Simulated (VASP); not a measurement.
# P in VASP: notebook

Runs on P. Level: PBEsol+D3(BJ). Tasks: single point, relaxation of cell and atoms.

Program: VASP 6.6.1. These are calculated values, not measurements. Logs are shortened: lines on timing, memory, paths and dates and some standing lists are left out, and cuts for length are marked.

## 1. The cell of the first run

Symmetry: Pm-3m, No. 221, cubic system. The conventional cell has a = 2.332 Å, b = 2.332 Å, c = 2.332 Å, α = 90.00°, β = 90.00°, γ = 90.00°. Within 3.1 Å of P (site symmetry m-3m) lie 6 P at 2.33 Å.

This isn't the form of P at room conditions, which is orthorhombic.

## 2. Single point, PBEsol+D3(BJ)

Contents of INCAR:

```
  PREC = Accurate
  ENCUT = 500
  EDIFF = 1E-6
  ISMEAR = 0
  SIGMA = 0.1
  LREAL = F
  LASPH = T
  NELM = 120
  ALGO = Normal
  ISIF = 2
  LWAVE = F
  LCHARG = F
  GGA = PS
  IVDW = 12
  NBANDS = 12
  GGA_COMPAT = F
```

Contents of KPOINTS:

```
Automatic mesh
0
Gamma
  16 16 16
```

Contents of POSCAR:

```
P
1.0
    1.6489394366      0.9520156276      2.6926259123
   -1.6489394366      0.9520156276      2.6926259123
    0.0000000000     -1.9040312552      2.6926259123
P
2
Direct
    0.2500000000      0.2500000000      0.2500000000
    0.7500000000      0.7500000000      0.7500000000
```

Potentials or basis: VASP PAW PBE potentials, release 64 (P).

The run is started by

```sh
cat potpaw_PBE.64/P/POTCAR > POTCAR
mpirun -np 1 vasp_std > vasp.out
```

OUTCAR:

```text
PREC = Accurate
   ENCUT = 500
   EDIFF = 1E-6
   ISMEAR = 0
   LREAL = F
   LASPH = T
   NELM = 120
   ISIF = 2
   GGA = PS
   IVDW = 12
 IVDW          = 12

 ion  position               nearest neighbor table
   1  0.250  0.250  0.250-   2 2.33   2 2.33   2 2.33   2 2.33   2 2.33   2 2.33
   2  0.750  0.750  0.750-   1 2.33   1 2.33   1 2.33   1 2.33   1 2.33   1 2.33

  LATTYP: Found a trigonal (rhomboedric) cell.
 ALAT       =     3.2978128092
 COS(alpha) =     0.4999799671

  Lattice vectors:

 A1 = (   1.6489394366,   0.9520156276,   2.6926259123)
 A2 = (  -1.6489394366,   0.9520156276,   2.6926259123)
 A3 = (   0.0000000000,  -1.9040312552,   2.6926259123)

Analysis of symmetry for initial positions (statically):
=====================================================================
 Subroutine PRICEL returns following result:

  LATTYP: Found a trigonal (rhomboedric) cell.
 ALAT       =     2.3319291577
 COS(alpha) =    -0.0000200325

  Lattice vectors:

 A1 = (   0.0000000000,   1.9040312552,   1.3463129561)
 A2 = (  -1.6489394366,  -0.9520156276,   1.3463129562)
 A3 = (   1.6489394366,  -0.9520156276,   1.3463129561)

   2 primitive cells build up your supercell.

 Routine SETGRP: Setting up the symmetry group for a
 trigonal (rhombohedral) supercell.

 Subroutine GETGRP returns: Found 12 space group operations
 (whereof 12 operations were pure point group operations)
 out of a pool of 12 trial point group operations.

The static configuration has the point symmetry D_3d.

Analysis of symmetry for dynamics (positions and initial velocities):
=====================================================================
 Subroutine PRICEL returns following result:

  LATTYP: Found a trigonal (rhomboedric) cell.
 ALAT       =     2.3319291577
 COS(alpha) =    -0.0000200325

  Lattice vectors:

 A1 = (   0.0000000000,   1.9040312552,   1.3463129561)
 A2 = (  -1.6489394366,  -0.9520156276,   1.3463129562)
 A3 = (   1.6489394366,  -0.9520156276,   1.3463129561)

   2 primitive cells build up your supercell.

 Routine SETGRP: Setting up the symmetry group for a
 trigonal (rhombohedral) supercell.

 Subroutine GETGRP returns: Found 12 space group operations
 (whereof 12 operations were pure point group operations)
 out of a pool of 12 trial point group operations.

The dynamic configuration has the point symmetry D_3d.

 Subroutine INISYM returns: Found 12 space group operations
 (whereof 12 operations are pure point group operations),
 and found     2 'primitive' translations

----------------------------------------------------------------------------------------

                                     Primitive cell

  volume of cell :      12.6808

  direct lattice vectors                    reciprocal lattice vectors
     0.000000000  1.904031255  1.346312956    -0.000000000  0.350134308  0.247589783
    -1.648939437 -0.952015628  1.346312956    -0.303225206 -0.175067154  0.247589783
     1.648939437 -0.952015628  1.346312956     0.303225206 -0.175067154  0.247589783

  length of vectors
     2.331929158  2.331929158  2.331929158     0.428829494  0.428829494  0.428829494

  position of ions in fractional coordinates (direct lattice)
     0.500000000  0.500000000  0.500000000

  ion indices of the primitive-cell ions
   primitive index   ion index
                 1           1

----------------------------------------------------------------------------------------

 KPOINTS: Automatic mesh

Automatic generation of k-mesh.
 Grid dimensions read from file:
 generate k-points for:   16   16   16

 Generating k-lattice:

  Cartesian coordinates                     Fractional coordinates (reciprocal lattice)
     0.018951575  0.010941697  0.007737181     0.062500000 -0.000000000  0.000000000
    -0.018951575  0.010941697  0.007737181    -0.000000000  0.062500000  0.000000000
     0.000000000 -0.021883394  0.007737181     0.000000000  0.000000000  0.062500000

  Length of vectors
     0.023210922  0.023210922  0.023210922

  Shift w.r.t. Gamma in fractional coordinates (k-lattice)
     0.000000000  0.000000000  0.000000000

 Subroutine IBZKPT returns following result:
 ===========================================

 Found    417 irreducible k-points:

 Following reciprocal coordinates:
            Coordinates               Weight
  0.000000  0.000000  0.000000      1.000000
  0.062500 -0.000000  0.000000      6.000000
  0.062500  0.062500  0.062500      2.000000
  0.125000 -0.000000  0.000000      6.000000
  0.125000  0.125000  0.125000      2.000000
  0.187500 -0.000000 -0.000000      6.000000
[... 16 lines left out ...]
  0.062500  0.062500 -0.125000      6.000000
  0.187500  0.125000  0.187500      6.000000
 [... further k-points ...]
   k-points           NKPTS =    417   k-points in BZ     NKDIM =    417   number of bands    NBANDS=     12
   number of dos      NEDOS =    301   number of ions     NIONS =      2
   total plane-waves  NPLWV =  13824
   dimension x,y,z NGX =    24 NGY =   24 NGZ =   24
   dimension x,y,z NGXF=    48 NGYF=   48 NGZF=   48
   ions per type =               2
   NGX,Y,Z   is equivalent  to a cutoff of  12.10, 12.10, 12.10 a.u.
   NGXF,Y,Z  is equivalent  to a cutoff of  24.20, 24.20, 24.20 a.u.
 SYSTEM =  unknown system
   PREC   = accura    normal or accurate (medium, high low for compatibility)
   ISTART =      0    job   : 0-new  1-cont  2-samecut
   ICHARG =      2    charge: 1-file 2-atom 10-const
   ISPIN  =      1    spin polarized calculation?
   LNONCOLLINEAR =      F non collinear calculations
   LSORBIT =      F    spin-orbit coupling
   LASPH  =      T    aspherical Exc in radial PAW
   ENCUT  =  500.0 eV  36.75 Ry    6.06 a.u.   6.01  6.01  6.01*2*pi/ulx,y,z
   NELM   =    120;   NELMIN=  2; NELMDL= -5     # of ELM steps
   EDIFF  = 0.1E-05   stopping-criterion for ELM
   LREAL  =      F    real-space projection
   EDIFFG = 0.1E-04   stopping-criterion for IOM
   NSW    =      0    number of steps for IOM
   IBRION =     -1    ionic relax: 0-MD 1-quasi-New 2-CG
   NFREE  =      0    steps in history (QN), initial steepest desc. (CG)
   ISIF   =      2    stress and relaxation
   ISYM   =      2    0-nonsym 1-usesym 2-fastsym
   POTIM  = 0.5000    time-step for ionic-motion
   TEBEG  =    0.0;   TEEND  =   0.0 temperature during run
   PSTRESS=    0.0 pullay stress
   NELECT =      10.0000    total number of electrons
   NUPDOWN=      -1.0000    fix difference up-down
   EMIN   =  10.00;   EMAX   =-10.00  energy-range for DOS
   EFERMI =   0.00;   METHOD = LEGACY
   ISMEAR =     0;   SIGMA  =   0.10  broadening in eV -4-tet -1-fermi 0-gaus
   EFERMI_NEDOS =   21; number of points for ismear=-14 and -15
   IALGO  =     38    algorithm
   IMIX   =      4    mixing-type and parameters
     AMIX     =   0.40;   BMIX     =  1.00
     AMIX_MAG =   1.60;   BMIX_MAG =  1.00
  volume/ion in A,a.u.               =      12.68        85.57
  Fermi-wavevector in a.u.,A,eV,Ry     =   1.200465  2.268550 19.607574  1.441116
  Thomas-Fermi vector in A             =   2.336300
   LORBIT       =      0    0 simple, 1 ext, 2 COOP (PROOUT), +10 PAW based schemes
   GGA     = PS    functional components
   LHFCALC =     F    Hartree Fock is set to
   AEXX    =    0.0000 exact exchange contribution
   IVDW    =    12    specifies the selected vdW correction
   LEPSILON=     F    determine dielectric tensor
   LRPA    =     F    only Hartree local field effects (RPA)
 non-spin polarized calculation
 Gauss-broadening in eV      SIGMA  =   0.10
  energy-cutoff  :      500.00
  volume of cell :       25.36
 maximum number of plane-waves:       660
   NGX = 13   NGY = 13   NGZ = 13

 number of electron      10.0000000 magnetization

 Free energy of the ion-electron system (eV)
  ---------------------------------------------------
  ext. energy  EPLUGINS =         0.00000000
  ---------------------------------------------------
  free energy    TOTEN  =       -11.38791891 eV

  energy without entropy =      -11.38494855  energy(sigma->0) =      -11.38643373

 E-fermi :  11.6928     XC(G=0): -11.9826

 val. band max:       11.6563622023   @ k =   0.5000   0.5000   0.0000
 cond. band min:      11.7241476890   @ k =  -0.3750   0.4375  -0.4375
 fundamental gap:      0.0677854867
 Fermi energy:        11.6928008386

 k-point     1 :       0.0000    0.0000    0.0000
  band No.  band energies     occupation
      1      -6.3307      2.00000
      2       9.3593      2.00000
      3       9.3593      2.00000
      4       9.3599      2.00000
      5      11.7804      0.21544
      6      15.8210      0.00000
      7      15.8210      0.00000
      8      15.8216      0.00000
      9      17.4759      0.00000
     10      17.4761      0.00000
     11      17.4761      0.00000
     12      18.3111      0.00000

 k-point     2 :       0.0625   -0.0000    0.0000
  band No.  band energies     occupation
      1      -6.2560      2.00000
      2       8.5763      2.00000
      3       9.3336      2.00000
      4       9.3341      2.00000
      5      12.2875      0.00000
      6      15.9586      0.00000
      7      15.9929      0.00000
      8      15.9934      0.00000
      9      16.3905      0.00000
     10      16.3906      0.00000
     11      17.3200      0.00000
     12      19.5256      0.00000

 k-point     3 :       0.0625    0.0625    0.0625
  band No.  band energies     occupation
      1      -6.2560      2.00000
      2       8.5768      2.00000
      3       9.3336      2.00000
      4       9.3336      2.00000
      5      12.2874      0.00000
      6      15.9591      0.00000
      7      15.9929      0.00000
      8      15.9929      0.00000
      9      16.3906      0.00000
     10      16.3906      0.00000
     11      17.3197      0.00000
     12      19.5257      0.00000
[... 286 lines left out ...]
 k-point    23 :       0.0625    0.0625   -0.1250
  band No.  band energies     occupation
      1      -5.7341      2.00000
      2       6.0477      2.00000
      3       8.6379      2.00000
      4       9.2963      2.00000
      5      12.9135      0.00000
      6      13.5736      0.00000
      7      15.3472      0.00000
      8      15.7979      0.00000
      9      16.9397      0.00000
     10      17.7091      0.00000
     11      17.8644      0.00000
     12      21.4272      0.00000

 k-point    24 :       0.1875    0.1250    0.1875
  band No.  band energies     occupation
      1      -5.7340      2.00000
      2       6.0482      2.00000
      3       8.6379      2.00000
      4       9.2959      2.00000
      5      12.9134      0.00000
      6      13.5731      0.00000
      7      15.3470      0.00000
      8      15.7975      0.00000
      9      16.9394      0.00000
     10      17.7092      0.00000
     11      17.8647      0.00000
     12      21.4274      0.00000

 [... further k-points ...]

------------------------ aborting loop because EDIFF is reached ----------------------------------------

 Edisp (eV)   -0.89623

 E8    (eV) :    -0.5321

  FORCE on cell =-STRESS in cart. coord.  units (eV):
  Direction    XX          YY          ZZ          XY          YZ          ZX
  --------------------------------------------------------------------------------------
  -------------------------------------------------------------------------------------
  Total       1.99815     1.99815     1.99893     0.00000     0.00000     0.00000
  in kB     126.22979   126.22979   126.27928     0.00000     0.00000     0.00000
  external pressure =      126.25 kB  Pullay stress =        0.00 kB

 VOLUME and BASIS-vectors are now :
 -----------------------------------------------------------------------------
  energy-cutoff  :      500.00
  volume of cell :       25.36
      direct lattice vectors                 reciprocal lattice vectors
     1.648939437  0.952015628  2.692625912     0.303225206  0.175067154  0.123794892
    -1.648939437  0.952015628  2.692625912    -0.303225206  0.175067154  0.123794892
     0.000000000 -1.904031255  2.692625912     0.000000000 -0.350134308  0.123794892

 POSITION                                       TOTAL-FORCE (eV/Angst)
 -----------------------------------------------------------------------------------
      0.00000      0.00000      2.01947        -0.000000      0.000000      0.000000
      0.00000      0.00000      6.05841         0.000000     -0.000000     -0.000000
 -----------------------------------------------------------------------------------
    total drift:                               -0.000000     -0.000000      0.000000

  FREE ENERGIE OF THE ION-ELECTRON SYSTEM (eV)
  ---------------------------------------------------
  free  energy   TOTEN  =       -12.2841521323 eV

  energy  without entropy=      -12.2811817722  energy(sigma->0) =      -12.28266695
```

Run time: 54 s. Hardware: 1 thread of Intel Xeon (Emerald Rapids), shared host; peak memory 0.22 GiB.

Results:

- Free energy: -12.2842 eV
- Pressure: 12.6 GPa
- Band gap on the k mesh: zero (bands 5 and 6 overlap by 3.26 eV)
- Dispersion energy per atom: -0.448 eV

Levels at points of the mesh, in eV from the Fermi level:
| k point | band 2 | band 3 | band 4 | band 5 | band 6 | band 7 | band 8 | band 9 |
| --- | --- | --- | --- | --- | --- | --- | --- | --- |
| (0.00, 0.00, 0.00) | -2.33 | -2.33 | -2.33 | 0.09 | 4.13 | 4.13 | 4.13 | 5.78 |
| (0.50, 0.00, 0.00) | -13.32 | -1.63 | -1.63 | -1.63 | -1.63 | 1.93 | 1.93 | 12.69 |
| (0.50, 0.50, 0.50) | -13.32 | -1.64 | -1.64 | -1.64 | -1.64 | 1.93 | 1.93 | 12.69 |
| (0.50, 0.50, 0.00) | -9.99 | -7.31 | -6.00 | -6.00 | -0.04 | 9.25 | 9.25 | 9.53 |

Caveat: the cell stands under pressure; the PAW data sets were made with another functional, which shifts forces and pressure a little.

[end of part 1 of 2]

The gap in the log of VASP goes by the Fermi energy; the results here count the filled bands.